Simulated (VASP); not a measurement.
# Pb in VASP: relaxation of cell and atoms with PBE+D3(BJ)

Aim: the relaxation of cell and atoms of Pb with PBE+D3(BJ).

Program: VASP 6.6.1. These are calculated values, not measurements. Logs are shortened: lines on timing, memory, paths and dates and some standing lists are left out, and cuts for length are marked.

## (1) The cell of the first run

The cell holds a slab with vacuum, 4 atoms: a = 3.366 Å, b = 3.366 Å, c = 39.501 Å, α = 90.00°, β = 90.00°, γ = 120.00°.

## (2) Relaxation of cell and atoms, PBE+D3(BJ)

File INCAR:

```
SYSTEM = Pb
ALGO = Fast
EDIFF = 1E-6
EDIFFG = -0.01
ENCUT = 600
GGA = PE
IBRION = 2
ISIF = 3
ISMEAR = 0
IVDW = 12
LASPH = .TRUE.
LCHARG = .FALSE.
LREAL = .FALSE.
LWAVE = .FALSE.
NELM = 80
NSW = 80
PREC = Accurate
SIGMA = 0.1
```

File KPOINTS:

```
k-points
0
G
  12 12 1
  0 0 0
```

File POSCAR:

```
Pb
1.0
    3.3663723138      0.0000000000      0.0000000000
   -1.6831861569      2.9153639423      0.0000000000
    0.0000000000      0.0000000000     39.5006721880
Pb
4
Direct
    0.0000000000      0.0000000000      0.5426323984
    0.0000000000      0.0000000000      0.4573676016
    0.3333333333      0.6666666667      0.3815708584
    0.6666666667      0.3333333333      0.6184291416
```

Potentials or basis: VASP PAW PBE potentials, release 64 (Pb_d).

Command:

```console
$ cat potpaw_PBE.64/Pb_d/POTCAR > POTCAR
$ mpirun -np 1 vasp_std > vasp.out
```

OUTCAR:

```text
SYSTEM = Pb
   EDIFF = 1E-6
   EDIFFG = -0.01
   ENCUT = 600
   GGA = PE
   IBRION = 2
   ISIF = 3
   ISMEAR = 0
   IVDW = 12
   LASPH = .TRUE.
   LREAL = .FALSE.
   NELM = 80
   NSW = 80
   PREC = Accurate
 IVDW          = 12

 ion  position               nearest neighbor table
   1  0.000  0.000  0.543-   2 3.37   4 3.57   4 3.57   4 3.57
   2  0.000  0.000  0.457-   1 3.37   3 3.57   3 3.57   3 3.57
   3  0.333  0.667  0.382-   2 3.57   2 3.57   2 3.57
   4  0.667  0.333  0.618-   1 3.57   1 3.57   1 3.57

  LATTYP: Found a hexagonal cell.
 ALAT       =     3.3663723138
 C/A-ratio  =    11.7338988400

  Lattice vectors:

 A1 = (   3.3663723138,   0.0000000000,   0.0000000000)
 A2 = (  -1.6831861569,   2.9153639423,   0.0000000000)
 A3 = (   0.0000000000,   0.0000000000,  39.5006721880)

Analysis of symmetry for initial positions (statically):
=====================================================================
 Subroutine PRICEL returns:
 Original cell was already a primitive cell.

 Routine SETGRP: Setting up the symmetry group for a
 hexagonal supercell.

 Subroutine GETGRP returns: Found 12 space group operations
 (whereof 12 operations were pure point group operations)
 out of a pool of 24 trial point group operations.

The static configuration has the point symmetry D_3d.

Analysis of symmetry for dynamics (positions and initial velocities):
=====================================================================
 Subroutine PRICEL returns:
 Original cell was already a primitive cell.

 Routine SETGRP: Setting up the symmetry group for a
 hexagonal supercell.

 Subroutine GETGRP returns: Found 12 space group operations
 (whereof 12 operations were pure point group operations)
 out of a pool of 24 trial point group operations.

The dynamic configuration has the point symmetry D_3d.

 Subroutine INISYM returns: Found 12 space group operations
 (whereof 12 operations are pure point group operations),
 and found     1 'primitive' translations

----------------------------------------------------------------------------------------

                                     Primitive cell

  volume of cell :     387.6675

  direct lattice vectors                    reciprocal lattice vectors
     3.366372314  0.000000000  0.000000000     0.297055675  0.171505174  0.000000000
    -1.683186157  2.915363942  0.000000000     0.000000000  0.343010348  0.000000000
     0.000000000  0.000000000 39.500672188     0.000000000  0.000000000  0.025316025

  length of vectors
     3.366372314  3.366372314 39.500672188     0.343010348  0.343010348  0.025316025

  position of ions in fractional coordinates (direct lattice)
     0.000000000  0.000000000  0.542632398
     0.000000000  0.000000000  0.457367602
     0.333333333  0.666666667  0.381570858
     0.666666667  0.333333333  0.618429142

  ion indices of the primitive-cell ions
   primitive index   ion index
                 1           1
                 2           2
                 3           3
                 4           4

----------------------------------------------------------------------------------------

 KPOINTS: k-points

Automatic generation of k-mesh.
 Grid dimensions read from file:
 generate k-points for:   12   12    1

 Generating k-lattice:

  Cartesian coordinates                     Fractional coordinates (reciprocal lattice)
     0.024754640  0.014292098  0.000000000     0.083333333  0.000000000  0.000000000
     0.000000000  0.028584196  0.000000000     0.000000000  0.083333333  0.000000000
     0.000000000  0.000000000  0.025316025     0.000000000  0.000000000  1.000000000

  Length of vectors
     0.028584196  0.028584196  0.025316025

  Shift w.r.t. Gamma in fractional coordinates (k-lattice)
     0.000000000  0.000000000  0.000000000

 Subroutine IBZKPT returns following result:
 ===========================================

 Found     19 irreducible k-points:

 Following reciprocal coordinates:
            Coordinates               Weight
  0.000000  0.000000  0.000000      1.000000
  0.083333  0.000000  0.000000      6.000000
  0.166667 -0.000000  0.000000      6.000000
  0.250000  0.000000  0.000000      6.000000
  0.333333 -0.000000  0.000000      6.000000
  0.416667  0.000000  0.000000      6.000000
[... 11 lines left out ...]
  0.333333  0.250000  0.000000     12.000000
  0.333333  0.333333  0.000000      2.000000
   k-points           NKPTS =     19   k-points in BZ     NKDIM =     19   number of bands    NBANDS=     33
   number of dos      NEDOS =    301   number of ions     NIONS =      4
   total plane-waves  NPLWV = 250880
   dimension x,y,z NGX =    28 NGY =   28 NGZ =  320
   dimension x,y,z NGXF=    56 NGYF=   56 NGZF=  640
   ions per type =               4
   NGX,Y,Z   is equivalent  to a cutoff of  13.83, 13.83, 13.47 a.u.
   NGXF,Y,Z  is equivalent  to a cutoff of  27.66, 27.66, 26.94 a.u.
 SYSTEM =  Pb
   PREC   = accura    normal or accurate (medium, high low for compatibility)
   ISTART =      0    job   : 0-new  1-cont  2-samecut
   ICHARG =      2    charge: 1-file 2-atom 10-const
   ISPIN  =      1    spin polarized calculation?
   LNONCOLLINEAR =      F non collinear calculations
   LSORBIT =      F    spin-orbit coupling
   LASPH  =      T    aspherical Exc in radial PAW
   ENCUT  =  600.0 eV  44.10 Ry    6.64 a.u.   6.72  6.72 78.89*2*pi/ulx,y,z
   NELM   =     80;   NELMIN=  2; NELMDL= -5     # of ELM steps
   EDIFF  = 0.1E-05   stopping-criterion for ELM
   LREAL  =      F    real-space projection
   EDIFFG = -.1E-01   stopping-criterion for IOM
   NSW    =     80    number of steps for IOM
   IBRION =      2    ionic relax: 0-MD 1-quasi-New 2-CG
   NFREE  =      1    steps in history (QN), initial steepest desc. (CG)
   ISIF   =      3    stress and relaxation
   ISYM   =      2    0-nonsym 1-usesym 2-fastsym
   POTIM  = 0.5000    time-step for ionic-motion
   TEBEG  =    0.0;   TEEND  =   0.0 temperature during run
   PSTRESS=    0.0 pullay stress
   NELECT =      56.0000    total number of electrons
   NUPDOWN=      -1.0000    fix difference up-down
   EMIN   =  10.00;   EMAX   =-10.00  energy-range for DOS
   EFERMI =   0.00;   METHOD = LEGACY
   ISMEAR =     0;   SIGMA  =   0.10  broadening in eV -4-tet -1-fermi 0-gaus
   EFERMI_NEDOS =   21; number of points for ismear=-14 and -15
   IALGO  =     68    algorithm
   IMIX   =      4    mixing-type and parameters
     AMIX     =   0.40;   BMIX     =  1.00
     AMIX_MAG =   1.60;   BMIX_MAG =  1.00
  volume/ion in A,a.u.               =      96.92       654.03
  Fermi-wavevector in a.u.,A,eV,Ry     =   0.858983  1.623242 10.039074  0.737851
  Thomas-Fermi vector in A             =   1.976269
   LORBIT       =      0    0 simple, 1 ext, 2 COOP (PROOUT), +10 PAW based schemes
   GGA     = PE    functional components
   LHFCALC =     F    Hartree Fock is set to
   AEXX    =    0.0000 exact exchange contribution
   IVDW    =    12    specifies the selected vdW correction
   LEPSILON=     F    determine dielectric tensor
   LRPA    =     F    only Hartree local field effects (RPA)
 conjugate gradient relaxation of ions
 non-spin polarized calculation
 RMM-DIIS sequential band-by-band and
 Gauss-broadening in eV      SIGMA  =   0.10
  energy-cutoff  :      600.00
  volume of cell :      387.67
 maximum number of plane-waves:     12997
 NGX is ok and might be reduce to    28
   NGX = 13   NGY = 13   NGZ =157

--------------------------------------- Ionic step        1  -------------------------------------------

 number of electron      56.0000003 magnetization

 Free energy of the ion-electron system (eV)
  ---------------------------------------------------
  ext. energy  EPLUGINS =         0.00000000
  ---------------------------------------------------
  free energy    TOTEN  =       -13.68447776 eV

  energy without entropy =      -13.67543917  energy(sigma->0) =      -13.67995847

------------------------ aborting loop because EDIFF is reached ----------------------------------------

 Edisp (eV)   -1.28774

 E8    (eV) :    -0.6719

  FORCE on cell =-STRESS in cart. coord.  units (eV):
  Direction    XX          YY          ZZ          XY          YZ          ZX
  --------------------------------------------------------------------------------------
  -------------------------------------------------------------------------------------
  Total       1.53065     1.53065    -1.66517     0.00000     0.00000     0.00000
  in kB       6.32599     6.32599    -6.88194     0.00000     0.00000     0.00000
  external pressure =        1.92 kB  Pullay stress =        0.00 kB

 VOLUME and BASIS-vectors are now :
 -----------------------------------------------------------------------------
  energy-cutoff  :      600.00
  volume of cell :      387.67
      direct lattice vectors                 reciprocal lattice vectors
     3.366372314  0.000000000  0.000000000     0.297055675  0.171505174  0.000000000
    -1.683186157  2.915363942  0.000000000     0.000000000  0.343010348  0.000000000
     0.000000000  0.000000000 39.500672188     0.000000000  0.000000000  0.025316025
[... 85 lines left out ...]
 POSITION                                       TOTAL-FORCE (eV/Angst)
 -----------------------------------------------------------------------------------
      0.00000      0.00000     20.83545         0.000000      0.000000      0.297740
      0.00000      0.00000     17.52417        -0.000000     -0.000000     -0.297740
     -0.00000      1.99518     14.65623         0.000000      0.000000      0.150217
      1.72788      0.99759     23.70338        -0.000000     -0.000000     -0.150217
 -----------------------------------------------------------------------------------
    total drift:                               -0.000000      0.000000     -0.000000

  FREE ENERGIE OF THE ION-ELECTRON SYSTEM (eV)
  ---------------------------------------------------
  free  energy   TOTEN  =       -15.0402734775 eV

  energy  without entropy=      -15.0311026834  energy(sigma->0) =      -15.03568808

[... ionic steps 4 to 10 ...]

--------------------------------------- Ionic step       11  -------------------------------------------

 number of electron      55.9999998 magnetization

------------------------ aborting loop because EDIFF is reached ----------------------------------------

 Edisp (eV)   -1.25730

 E8    (eV) :    -0.6564

  FORCE on cell =-STRESS in cart. coord.  units (eV):
  Direction    XX          YY          ZZ          XY          YZ          ZX
  --------------------------------------------------------------------------------------
  -------------------------------------------------------------------------------------
  Total      -0.05262    -0.05262    -0.02634     0.00000     0.00000    -0.00000
  in kB      -0.21411    -0.21411    -0.10719     0.00000     0.00000    -0.00000
  external pressure =       -0.18 kB  Pullay stress =        0.00 kB
[... 52 lines left out ...]
 POSITION                                       TOTAL-FORCE (eV/Angst)
 -----------------------------------------------------------------------------------
      1.71933      2.97796     20.92907        -0.000000      0.000000      0.012820
     -0.00000      0.00000     17.50093         0.000000     -0.000000     -0.012820
     -0.00000      1.98531     14.70204        -0.000000      0.000000      0.005916
      1.71933      0.99265     23.72796         0.000000     -0.000000     -0.005916
 -----------------------------------------------------------------------------------
    total drift:                               -0.000000      0.000000     -0.000000

  FREE ENERGIE OF THE ION-ELECTRON SYSTEM (eV)
  ---------------------------------------------------
  free  energy   TOTEN  =       -15.0628393029 eV

  energy  without entropy=      -15.0539889378  energy(sigma->0) =      -15.05841412

--------------------------------------- Ionic step       13  -------------------------------------------

 number of electron      55.9999997 magnetization

 Free energy of the ion-electron system (eV)
  ---------------------------------------------------
  ext. energy  EPLUGINS =         0.00000000
  ---------------------------------------------------
  free energy    TOTEN  =       -13.80455707 eV

  energy without entropy =      -13.79571558  energy(sigma->0) =      -13.80013632

 E-fermi :  -0.3419     XC(G=0):  -3.5377

 val. band max:       -0.3893580760   @ k =   0.3333   0.1667   0.0000
 cond. band min:      -0.3138883513   @ k =   0.2500   0.2500   0.0000
 fundamental gap:      0.0754697247
 Fermi energy:        -0.3418611927

 k-point     1 :       0.0000    0.0000    0.0000
  band No.  band energies     occupation
      1     -17.4862      2.00000
      2     -17.4398      2.00000
      3     -17.4354      2.00000
      4     -17.3871      2.00000
      5     -17.3871      2.00000
      6     -17.3870      2.00000
[... 699 lines left out ...]
 POSITION                                       TOTAL-FORCE (eV/Angst)
 -----------------------------------------------------------------------------------
     -0.00000      0.00000     20.92935        -0.000000      0.000000      0.007461
     -0.00000      0.00000     17.50124         0.000000     -0.000000     -0.007461
     -0.00000      1.98519     14.70225        -0.000000      0.000000      0.003554
      1.71923      0.99260     23.72834         0.000000     -0.000000     -0.003554
 -----------------------------------------------------------------------------------
    total drift:                                0.000000      0.000000     -0.000000

  FREE ENERGIE OF THE ION-ELECTRON SYSTEM (eV)
  ---------------------------------------------------
  free  energy   TOTEN  =       -15.0628387873 eV

  energy  without entropy=      -15.0539972959  energy(sigma->0) =      -15.05841804

 reached required accuracy - stopping structural energy minimisation
```

Wall time 41 min (1 thread of Intel Xeon 6975P-C (Granite Rapids), shared host); peak memory 0.74 GiB.

What came out:

* Free energy: -15.0628 eV
* Relaxed cell: a = 3.438 Å, b = 3.438 Å, c = 38.431 Å, α = 90.00°, β = 90.00°, γ = 120.00°
* Space group after relaxing (to 0.1 Å): P-3m1 (No. 164)
* Energy gained by relaxing: 22.7 meV/atom
* Ionic steps: 13
* Largest force after relaxing: 0.007 eV/Å
* Band gap on the k mesh: zero (bands 28 and 29 overlap by 4.25 eV)
* Dispersion energy per atom: -0.315 eV

Forces in eV/Å, atoms in the order of the input:
```
Pb   0.000  0.000  0.007
Pb   0.000  0.000 -0.007
Pb   0.000  0.000  0.004
Pb   0.000  0.000 -0.004
```

Step by step:
| step | energy change (eV) | largest force (eV/Å) | pressure (GPa) | volume (Å³) |
| --- | --- | --- | --- | --- |
| 1 | 0.0000 | 0.2990 | 0.19 | 387.67 |
| 2 | -0.0633 | 0.3045 | -0.13 | 394.04 |
| 3 | -0.0681 | 0.2977 | -0.24 | 396.73 |
| 4 | -0.0682 | 0.3009 | -0.22 | 396.25 |
| 5 | -0.0822 | 0.1773 | 0.04 | 389.33 |
| 6 | -0.0825 | 0.1548 | 0.08 | 388.20 |
| 7 | -0.0875 | 0.0922 | 0.06 | 389.90 |
| 8 | -0.0902 | 0.0215 | 0.01 | 393.74 |
| 9 | -0.0905 | 0.0020 | 0.02 | 392.91 |
| 10 | -0.0905 | 0.0074 | 0.02 | 392.81 |
| 11 | -0.0906 | 0.0012 | -0.02 | 393.77 |
| 12 | -0.0906 | 0.0128 | -0.01 | 393.53 |
| 13 | -0.0906 | 0.0075 | -0.01 | 393.49 |

Final structure:
```cif
data_structure
_symmetry_space_group_name_H-M 'P 1'
_symmetry_Int_Tables_number 1
_cell_length_a 3.4385
_cell_length_b 3.4385
_cell_length_c 38.4306
_cell_angle_alpha 90.000
_cell_angle_beta 90.000
_cell_angle_gamma 120.000
_cell_volume 393.49
loop_
_atom_site_label
_atom_site_type_symbol
_atom_site_fract_x
_atom_site_fract_y
_atom_site_fract_z
_atom_site_occupancy
Pb1 Pb 0.00000 0.00000 0.54460 1
Pb2 Pb 0.00000 0.00000 0.45540 1
Pb3 Pb 0.33333 0.66667 0.38257 1
Pb4 Pb 0.66667 0.33333 0.61743 1
```

Caveat: there is no dipole correction, which matters where the two faces differ; spin-orbit coupling is left out, which moves the levels of the heavy elements.

The gap in the log of VASP goes by the Fermi energy; the results here count the filled bands.